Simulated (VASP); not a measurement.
# ZnS (F-43m) in VASP: a series of runs

The runs below take ZnS through elastic constants, with LDA.

Program: VASP 6.6.1. These are calculated values, not measurements. Logs are shortened: lines on timing, memory, paths and dates and some standing lists are left out, and cuts for length are marked.

**1. The cell of the first run**

Symmetry: F-43m, No. 216, cubic system. The conventional cell has a = 5.072 Å, b = 5.072 Å, c = 5.072 Å, α = 90.00°, β = 90.00°, γ = 90.00°. Within 2.9 Å of Zn (site symmetry -43m) lie 4 S at 2.20 Å. S (site symmetry -43m) has 4 Zn at 2.20 Å within 2.9 Å.

**2. Elastic constants, LDA**

Contents of INCAR:

```
SYSTEM = ZnS
PREC = Accurate ; ENCUT = 600
EDIFF = 1E-8 ; ISMEAR = 0
SIGMA = 0.01 ; LREAL = .False.
LASPH = .True. ; NELM = 100
ALGO = Normal ; ISIF = 3
LWAVE = .False. ; LCHARG = .True.
NBANDS = 16 ; IBRION = 6
NFREE = 2 ; POTIM = 0.015
NSW = 1
```

Contents of KPOINTS:

```
Automatic mesh
0
Gamma
  8 8 8
  0 0 0
```

Contents of POSCAR:

```
ZnS
1.0
    0.0000000000      2.5361130460      2.5361130460
    2.5361130460      0.0000000000      2.5361130460
    2.5361130460      2.5361130460      0.0000000000
Zn S
1 1
Direct
    0.7500000000      0.7500000000      0.7500000000
    0.0000000000      0.0000000000      0.0000000000
```

Potentials or basis: VASP PAW LDA potentials, release 64 (Zn, S).

Command:

```sh
$ cat potpaw_LDA.64/Zn/POTCAR potpaw_LDA.64/S/POTCAR > POTCAR
$ mpirun -np 1 vasp_std > vasp.out
```

OUTCAR:

```text
SYSTEM = ZnS
   PREC = Accurate
   ENCUT = 600
   EDIFF = 1E-8
   ISMEAR = 0
   LREAL = .False.
   LASPH = .True.
   NELM = 100
   ISIF = 3
   IBRION = 6
   NFREE = 2
   POTIM = 0.015
   NSW = 1

 ion  position               nearest neighbor table
   1  0.750  0.750  0.750-   2 2.20   2 2.20   2 2.20   2 2.20
   2  0.000  0.000  0.000-   1 2.20   1 2.20   1 2.20   1 2.20

  LATTYP: Found a face centered cubic cell.
 ALAT       =     5.0722260920

  Lattice vectors:

 A1 = (   0.0000000000,   2.5361130460,   2.5361130460)
 A2 = (   2.5361130460,   0.0000000000,   2.5361130460)
 A3 = (   2.5361130460,   2.5361130460,   0.0000000000)

Analysis of symmetry for initial positions (statically):
=====================================================================
 Subroutine PRICEL returns:
 Original cell was already a primitive cell.

 Routine SETGRP: Setting up the symmetry group for a
 face centered cubic supercell.

 Subroutine GETGRP returns: Found 24 space group operations
 (whereof 24 operations were pure point group operations)
 out of a pool of 48 trial point group operations.

The static configuration has the point symmetry T_d .

Analysis of symmetry for dynamics (positions and initial velocities):
=====================================================================
 Subroutine PRICEL returns:
 Original cell was already a primitive cell.

 Routine SETGRP: Setting up the symmetry group for a
 face centered cubic supercell.

 Subroutine GETGRP returns: Found 24 space group operations
 (whereof 24 operations were pure point group operations)
 out of a pool of 48 trial point group operations.

The dynamic configuration has the point symmetry T_d .

 Subroutine INISYM returns: Found 24 space group operations
 (whereof 24 operations are pure point group operations),
 and found     1 'primitive' translations

----------------------------------------------------------------------------------------

                                     Primitive cell

  volume of cell :      32.6239

  direct lattice vectors                    reciprocal lattice vectors
     0.000000000  2.536113046  2.536113046    -0.197152095  0.197152095  0.197152095
     2.536113046  0.000000000  2.536113046     0.197152095 -0.197152095  0.197152095
     2.536113046  2.536113046  0.000000000     0.197152095  0.197152095 -0.197152095

  length of vectors
     3.586605465  3.586605465  3.586605465     0.341477445  0.341477445  0.341477445

  position of ions in fractional coordinates (direct lattice)
     0.750000000  0.750000000  0.750000000
     0.000000000  0.000000000  0.000000000

  ion indices of the primitive-cell ions
   primitive index   ion index
                 1           1
                 2           2

----------------------------------------------------------------------------------------

 KPOINTS: Automatic mesh

Automatic generation of k-mesh.
 Grid dimensions read from file:
 generate k-points for:    8    8    8

 Generating k-lattice:

  Cartesian coordinates                     Fractional coordinates (reciprocal lattice)
    -0.024644012  0.024644012  0.024644012     0.125000000  0.000000000  0.000000000
     0.024644012 -0.024644012  0.024644012     0.000000000  0.125000000  0.000000000
     0.024644012  0.024644012 -0.024644012     0.000000000  0.000000000  0.125000000

  Length of vectors
     0.042684681  0.042684681  0.042684681

  Shift w.r.t. Gamma in fractional coordinates (k-lattice)
     0.000000000  0.000000000  0.000000000

 Subroutine IBZKPT returns following result:
 ===========================================

 Found     29 irreducible k-points:

 Following reciprocal coordinates:
            Coordinates               Weight
  0.000000  0.000000  0.000000      1.000000
  0.125000  0.000000  0.000000      8.000000
  0.250000  0.000000  0.000000      8.000000
  0.375000  0.000000  0.000000      8.000000
[... 48 lines left out ...]
   TEBEG  =    0.0;   TEEND  =   0.0 temperature during run
   PSTRESS=    0.0 pullay stress
   NELECT =      18.0000    total number of electrons
   NUPDOWN=      -1.0000    fix difference up-down
   EMIN   =  10.00;   EMAX   =-10.00  energy-range for DOS
   EFERMI =   0.00;   METHOD = LEGACY
   ISMEAR =     0;   SIGMA  =   0.01  broadening in eV -4-tet -1-fermi 0-gaus
   EFERMI_NEDOS =   21; number of points for ismear=-14 and -15
   IALGO  =     38    algorithm
   IMIX   =      4    mixing-type and parameters
     AMIX     =   0.40;   BMIX     =  1.00
     AMIX_MAG =   1.60;   BMIX_MAG =  1.00
  volume/ion in A,a.u.               =      16.31       110.08
  Fermi-wavevector in a.u.,A,eV,Ry     =   1.342725  2.537382 24.530084  1.802910
  Thomas-Fermi vector in A             =   2.470856
   LORBIT       =      0    0 simple, 1 ext, 2 COOP (PROOUT), +10 PAW based schemes
   GGA     = CA    functional components
   LHFCALC =     F    Hartree Fock is set to
   AEXX    =    0.0000 exact exchange contribution
   IVDW    =     0    specifies the selected vdW correction
   LEPSILON=     F    determine dielectric tensor
   LRPA    =     F    only Hartree local field effects (RPA)
 finite differences with symmetry
 non-spin polarized calculation
 Gauss-broadening in eV      SIGMA  =   0.01
  energy-cutoff  :      600.00
  volume of cell :       32.62
 maximum number of plane-waves:      1106
 NGX is ok and might be reduce to    30
   NGX = 15   NGY = 15   NGZ = 15

--------------------------------------- Ionic step        1  -------------------------------------------

 number of electron      18.0000000 magnetization

 Free energy of the ion-electron system (eV)
  ---------------------------------------------------
  ext. energy  EPLUGINS =         0.00000000
  ---------------------------------------------------
  free energy    TOTEN  =        -8.00910116 eV

  energy without entropy =       -8.00910116  energy(sigma->0) =       -8.00910116

------------------------ aborting loop because EDIFF is reached ----------------------------------------

  FORCE on cell =-STRESS in cart. coord.  units (eV):
  Direction    XX          YY          ZZ          XY          YZ          ZX
  --------------------------------------------------------------------------------------
  -------------------------------------------------------------------------------------
  Total        3.1378230      3.1378230      3.1378230      0.0000000      0.0000000      0.0000000
  in kB      154.1002015    154.1002015    154.1002015      0.0000000      0.0000000      0.0000000
  external PRESSURE =     154.1002015 kB  Pullay stress =       0.0000000 kB
[... 89 lines left out ...]
  FREE ENERGIE OF THE ION-ELECTRON SYSTEM (eV)
  ---------------------------------------------------
  free  energy   TOTEN  =        -7.9580037441 eV

  energy  without entropy=       -7.9580037441  energy(sigma->0) =       -7.95800374

[... ionic steps 4 to 14 ...]

--------------------------------------- Ionic step       15  -------------------------------------------

 number of electron      18.0000001 magnetization

------------------------ aborting loop because EDIFF is reached ----------------------------------------
[... 67 lines left out ...]
--------------------------------------- Ionic step       17  -------------------------------------------

 number of electron      18.0000000 magnetization

 Free energy of the ion-electron system (eV)
  ---------------------------------------------------
  ext. energy  EPLUGINS =         0.00000000
  ---------------------------------------------------
  free energy    TOTEN  =        -8.00793381 eV

  energy without entropy =       -8.00793381  energy(sigma->0) =       -8.00793381

 E-fermi :   4.0771     XC(G=0): -10.9357

 val. band max:        3.9493801344   @ k =   0.0000   0.0000   0.0000
 cond. band min:       6.6600920051   @ k =   0.0000   0.5000   0.5000
 fundamental gap:      2.7107118708
 Fermi energy:         4.0771109673

 k-point     1 :       0.0000    0.0000    0.0000
  band No.  band energies     occupation
      1     -10.6953      2.00000
      2      -3.5477      2.00000
      3      -3.5311      2.00000
      4      -3.5142      2.00000
      5      -2.8057      2.00000
      6      -2.8055      2.00000
[... 433 lines left out ...]
      3      -3.2714      2.00000
      4      -2.9628      2.00000
      5      -2.7955      2.00000
      6      -2.4511      2.00000
[... 8 lines left out ...]
     15      17.9236      0.00000
     16      19.0557      0.00000

 [... further k-points ...]

------------------------ aborting loop because EDIFF is reached ----------------------------------------

  FORCE on cell =-STRESS in cart. coord.  units (eV):
  Direction    XX          YY          ZZ          XY          YZ          ZX
  --------------------------------------------------------------------------------------
  -------------------------------------------------------------------------------------
  Total        3.1379980      3.1422638      3.1422638      0.0000000      0.1962089      0.0000000
  in kB      154.1087963    154.3182919    154.3182919      0.0000000      9.6359256      0.0000000
  external PRESSURE =     154.2484601 kB  Pullay stress =       0.0000000 kB
[... 17 lines left out ...]
  FREE ENERGIE OF THE ION-ELECTRON SYSTEM (eV)
  ---------------------------------------------------
  free  energy   TOTEN  =        -8.0079338066 eV

  energy  without entropy=       -8.0079338066  energy(sigma->0) =       -8.00793381

 INTERNAL STRAIN TENSORS FROM STRAINED CELLS
 ============================================

 INTERNAL STRAIN TENSOR FOR ION    1 for displacements in x,y,z  (eV/Angst):
          X           Y           Z          XY          YZ          ZX
  --------------------------------------------------------------------------------
  x    -0.00000    -0.00000     0.00000     0.00000    13.06614     0.00000
  y    -0.00000    -0.00000     0.00000    -0.00000     0.00000    13.06596
  z    -0.00000    -0.00000    -0.00000    13.06547     0.00000    -0.00000

 INTERNAL STRAIN TENSORS FROM DISPLACED ATOMS
 ============================================

 INTERNAL STRAIN TENSOR FOR ION    1 for displacements in x,y,z  (eV/Angst):
          X           Y           Z          XY          YZ          ZX
  --------------------------------------------------------------------------------
  x     0.00000     0.00000     0.00000     0.00000    13.06064     0.00000
  y     0.00000     0.00000     0.00000     0.00000     0.00000    13.06064
  z     0.00000     0.00000     0.00000    13.06064     0.00000     0.00000

 INTERNAL STRAIN TENSOR FOR ION    2 for displacements in x,y,z  (eV/Angst):
          X           Y           Z          XY          YZ          ZX
  --------------------------------------------------------------------------------
  x     0.00000    -0.00000    -0.00000     0.00000   -13.07089     0.00000
  y    -0.00000     0.00000    -0.00000     0.00000     0.00000   -13.07089
  z    -0.00000    -0.00000     0.00000   -13.07089     0.00000     0.00000

 Eigenvectors and eigenvalues of the dynamical matrix
 ----------------------------------------------------

   1 f  =   10.854639 THz    68.201705 2PiTHz  362.071767 cm-1    44.891158 meV
             X         Y         Z           dx          dy          dz
      3.804170  3.804170  3.804170     0.000000    0.573540    0.000000
      0.000000  0.000000  0.000000     0.000000   -0.819178    0.000000
[... 21 lines left out ...]
   6 f/i=    0.000956 THz     0.006007 2PiTHz    0.031890 cm-1     0.003954 meV
             X         Y         Z           dx          dy          dz
      3.804170  3.804170  3.804170     0.000000    0.000000    0.819178
      0.000000  0.000000  0.000000     0.000000    0.000000    0.573540

--------------------------------------------------------------------------------------------------------

 ELASTIC MODULI CONTR FROM IONIC RELAXATION (kBar)
 Direction    XX          YY          ZZ          XY          YZ          ZX
 --------------------------------------------------------------------------------
 XX          -0.0000     -0.0000     -0.0000     -0.0000     -0.0000     -0.0000
 YY          -0.0000     -0.0000     -0.0000     -0.0000     -0.0000     -0.0000
 ZZ          -0.0000     -0.0000     -0.0000     -0.0000     -0.0000     -0.0000
 XY          -0.0000     -0.0000     -0.0000   -808.3425     -0.0000     -0.0000
 YZ          -0.0000     -0.0000     -0.0000     -0.0000   -808.3425     -0.0000
 ZX          -0.0000     -0.0000     -0.0000     -0.0000     -0.0000   -808.3425
 --------------------------------------------------------------------------------

 TOTAL ELASTIC MODULI (kBar)
 Direction    XX          YY          ZZ          XY          YZ          ZX
 --------------------------------------------------------------------------------
 XX        1581.9932   1229.0776   1229.0776     -0.0000     -0.0000     -0.0000
 YY        1229.0776   1581.9932   1229.0776      0.0000     -0.0000      0.0000
 ZZ        1229.0776   1229.0776   1581.9932     -0.0000     -0.0000     -0.0000
 XY          -0.0000      0.0000     -0.0000    476.1565     -0.0000     -0.0000
 YZ          -0.0000     -0.0000     -0.0000     -0.0000    476.1565     -0.0000
 ZX          -0.0000      0.0000     -0.0000     -0.0000     -0.0000    476.1565
 --------------------------------------------------------------------------------
```

It took 18 min on 1 thread of Intel Xeon Platinum 8259CL at 2.50GHz (Skylake/Cascade Lake), shared host; peak memory 0.28 GiB.

Results:

```yaml
Elastic_constants_C11_C12_C44: 174, 138, 48 GPa
Voigt_bulk_modulus: 150 GPa
Highest_phonon_frequency_at_Γ_LO-TO_splitting_left_out: 362 cm⁻¹
```

Phonon frequencies in cm⁻¹ (negative: imaginary):
```csv
q point,frequencies
"(0.000, 0.000, 0.000)",0 0 0 362 362 362
```

Elastic tensor in Voigt notation (GPa, in the Cartesian axes of the cell as first typed):
```
174 138 138   0   0   0
138 174 138   0   0   0
138 138 174   0   0   0
  0   0   0  48   0   0
  0   0   0   0  48   0
  0   0   0   0   0  48
```

Clamped-ion elastic tensor (GPa):
```
174 138 138   0   0   0
138 174 138   0   0   0
138 138 174   0   0   0
  0   0   0 128   0   0
  0   0   0   0 128   0
  0   0   0   0   0 128
```

On the elastic constants: the cell is under a pressure of 15.4 GPa, the mean of the first three numbers on the first "in kB" line of OUTCAR. By the convention of its IBRION = 6 tables, VASP leaves the pressure out of the nine constants of the upper-left block (C11, C12, …, C33). The slopes of stress against strain, which give the moduli and decide stability, include it. So 15.4 GPa was added to those nine, and the others, such as C44, are unchanged. That makes C11 174 GPa in place of 158, and the Voigt bulk modulus 150 GPa in place of 135. The table in the OUTCAR excerpt is as VASP printed it.

Caveat: the cell is under stress, which shifts elastic constants.

**3. Elastic constants, LDA**

This run uses another cell than the first one, of 16.92 Å³/atom.

Contents of INCAR:

```
SYSTEM = ZnS
  ALGO = Normal
  EDIFF = 1E-8
  ENCUT = 600
  IBRION = 6
  ISIF = 3
  ISMEAR = 0
  LASPH = .True.
  LCHARG = .False.
  LREAL = .False.
  LWAVE = .False.
  NELM = 80
  NFREE = 2
  NSW = 1
  POTIM = 0.015
  PREC = Accurate
  SIGMA = 0.01
```

Contents of KPOINTS:

```
k-points
0
Gamma
  8 8 8
  0 0 0
```

Contents of POSCAR:

```
ZnS
1.0
    0.0000000000      2.5670363696      2.5670363696
    2.5670363696      0.0000000000      2.5670363696
    2.5670363696      2.5670363696      0.0000000000
Zn S
1 1
Direct
    0.7500000000      0.7500000000      0.7500000000
    0.0000000000      0.0000000000      0.0000000000
```

Potentials or basis: VASP PAW LDA potentials, release 64 (Zn, S).

Command:

```sh
$ cat potpaw_LDA.64/Zn/POTCAR potpaw_LDA.64/S/POTCAR > POTCAR
$ mpirun -np 1 vasp_std > vasp.out
```

OUTCAR:

```text
SYSTEM = ZnS
   EDIFF = 1E-8
   ENCUT = 600
   IBRION = 6
   ISIF = 3
   ISMEAR = 0
   LASPH = .True.
   LREAL = .False.
   NELM = 80
   NFREE = 2
   NSW = 1
   POTIM = 0.015
   PREC = Accurate

 ion  position               nearest neighbor table
   1  0.750  0.750  0.750-   2 2.22   2 2.22   2 2.22   2 2.22
   2  0.000  0.000  0.000-   1 2.22   1 2.22   1 2.22   1 2.22

  LATTYP: Found a face centered cubic cell.
 ALAT       =     5.1340727392

  Lattice vectors:

 A1 = (   0.0000000000,   2.5670363696,   2.5670363696)
 A2 = (   2.5670363696,   0.0000000000,   2.5670363696)
 A3 = (   2.5670363696,   2.5670363696,   0.0000000000)

[... 808 lines left out ...]
  --------------------------------------------------------------------------------
  x     0.00000     0.00000     0.00000     0.00000    11.12577     0.00000
  y     0.00000     0.00000     0.00000     0.00000     0.00000    11.12577
  z     0.00000     0.00000     0.00000    11.12577     0.00000     0.00000

 INTERNAL STRAIN TENSOR FOR ION    2 for displacements in x,y,z  (eV/Angst):
          X           Y           Z          XY          YZ          ZX
  --------------------------------------------------------------------------------
  x     0.00000     0.00000     0.00000     0.00000   -11.12604     0.00000
  y     0.00000    -0.00000     0.00000     0.00000     0.00000   -11.12604
  z     0.00000     0.00000     0.00000   -11.12604     0.00000     0.00000

 Eigenvectors and eigenvalues of the dynamical matrix
 ----------------------------------------------------

   1 f  =   10.252167 THz    64.416262 2PiTHz  341.975465 cm-1    42.399535 meV
             X         Y         Z           dx          dy          dz
      3.850555  3.850555  3.850555     0.000000    0.574360    0.000000
      0.000000  0.000000  0.000000     0.000000   -0.818603    0.000000
[... 21 lines left out ...]
   6 f/i=    0.009364 THz     0.058836 2PiTHz    0.312353 cm-1     0.038727 meV
             X         Y         Z           dx          dy          dz
      3.850555  3.850555  3.850555     0.000000    0.000000    0.818603
      0.000000  0.000000  0.000000     0.000000    0.000000    0.574360

--------------------------------------------------------------------------------------------------------

 ELASTIC MODULI CONTR FROM IONIC RELAXATION (kBar)
 Direction    XX          YY          ZZ          XY          YZ          ZX
 --------------------------------------------------------------------------------
 XX          -0.0000      0.0000      0.0000      0.0000      0.0000      0.0000
 YY           0.0000     -0.0000      0.0000      0.0000      0.0000     -0.0000
 ZZ           0.0000      0.0000     -0.0000     -0.0000      0.0000      0.0000
 XY           0.0000      0.0000     -0.0000   -633.1240      0.0000      0.0000
 YZ           0.0000      0.0000      0.0000      0.0000   -633.1240      0.0000
 ZX           0.0000     -0.0000      0.0000      0.0000      0.0000   -633.1240
 --------------------------------------------------------------------------------

 TOTAL ELASTIC MODULI (kBar)
 Direction    XX          YY          ZZ          XY          YZ          ZX
 --------------------------------------------------------------------------------
 XX        1457.7273   1067.4777   1067.4777      0.0000      0.0000      0.0000
 YY        1067.4777   1457.7273   1067.4777      0.0000     -0.0000     -0.0000
 ZZ        1067.4777   1067.4777   1457.7273      0.0000     -0.0000      0.0000
 XY           0.0000      0.0000      0.0000    503.5036     -0.0000      0.0000
 YZ           0.0000     -0.0000     -0.0000     -0.0000    503.5036      0.0000
 ZX           0.0000     -0.0000      0.0000      0.0000      0.0000    503.5036
 --------------------------------------------------------------------------------
```

Wall time 18 min (1 thread of Intel Xeon Platinum 8259CL at 2.50GHz (Skylake/Cascade Lake), shared host); peak memory 0.27 GiB.

Results:

```yaml
Elastic_constants_C11_C12_C44: 156, 117, 50 GPa
Voigt_bulk_modulus: 130 GPa
Highest_phonon_frequency_at_Γ_LO-TO_splitting_left_out: 342 cm⁻¹
```

Phonon frequencies in cm⁻¹ (negative: imaginary):
```tsv
q point	frequencies
(0.000, 0.000, 0.000)	0 0 0 342 342 342
```

Elastic tensor in Voigt notation (GPa, in the Cartesian axes of the cell as first typed):
```
156 117 117   0   0   0
117 156 117   0   0   0
117 117 156   0   0   0
  0   0   0  50   0   0
  0   0   0   0  50   0
  0   0   0   0   0  50
```

Clamped-ion elastic tensor (GPa):
```
156 117 117   0   0   0
117 156 117   0   0   0
117 117 156   0   0   0
  0   0   0 114   0   0
  0   0   0   0 114   0
  0   0   0   0   0 114
```

On the elastic constants: here the cell is under a pressure of 10.3 GPa, so 10.3 GPa was added to the nine constants of the upper-left block (C11, C12, …, C33). That makes C11 156 GPa in place of 146, and the Voigt bulk modulus 130 GPa in place of 120. The table in the OUTCAR excerpt is as VASP printed it.

Caveat: the cell is under stress, which shifts elastic constants.
